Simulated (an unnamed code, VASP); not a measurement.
## Two plane-wave programs on PbO

```xyz
16
Lattice="4.0342 0.0000 0.0000 0.0000 6.4192 0.0000 0.0000 0.0000 25.9829" Properties=species:S:1:pos:R:3 pbc="T T T"
O     2.0171    1.2677    7.5000
O     0.0000    2.5354    9.0690
O     2.0171    3.8031   10.6380
O     0.0000    5.0708   12.2070
O     2.0171    6.3385   13.7759
O     0.0000    1.1870   15.3449
O     2.0171    2.4547   16.9139
O     0.0000    3.7224   18.4829
Pb    0.0000    0.3443    8.2461
Pb    2.0171    3.4588    8.3229
Pb    0.0000    2.8797   11.3841
Pb    2.0171    5.9942   11.4609
Pb    0.0000    5.4150   14.5221
Pb    2.0171    2.1104   14.5988
Pb    0.0000    1.5313   17.6600
Pb    2.0171    4.6458   17.7368
```

Alike in both runs: task single point; functional PBE; dispersion D3(BJ); k mesh 7 × 4 × 1; occupations gaussian, width 0.05 eV; no spin polarisation.

```csv
,VASP,unnamed code
version,VASP 6.6.1,unnamed code
potentials or method,"VASP PAW PBE potentials, release 64 (O, Pb_d), cutoff 520 eV","scalar-relativistic, plane waves, PAW"
valence electrons in the cell,160,160
```

|  | VASP | unnamed code | unnamed code less VASP |
| --- | --- | --- | --- |
| gap on the k mesh at the Fermi level (eV) | 1.42 | 1.42 | -0.002 |
| least direct gap on the mesh (eV) | 1.84 | 1.84 | +0.004 |
| rms of the force components (eV/Å) | 0.316 | 0.322 | +0.0056 |

Spin-orbit coupling is off throughout.

How long it took:

|  | VASP | unnamed code |
| --- | --- | --- |
| wall time | not given | 35 s |
| run on | 1 core | 4 threads |
| processor | virtual AMD Turin | Arm Neoverse V1 |
| launch command | `mpirun -np 1 vasp_std > vasp.out` | `dft run input.yaml --threads 4 --pin off --max-ram 10240MiB --backend cpu --events-out ev --progress --plain --runs-dir out` |

Each run was timed once on a shared host, so it is rough. A time includes anything else that the run computed. The unnamed code was a development build.
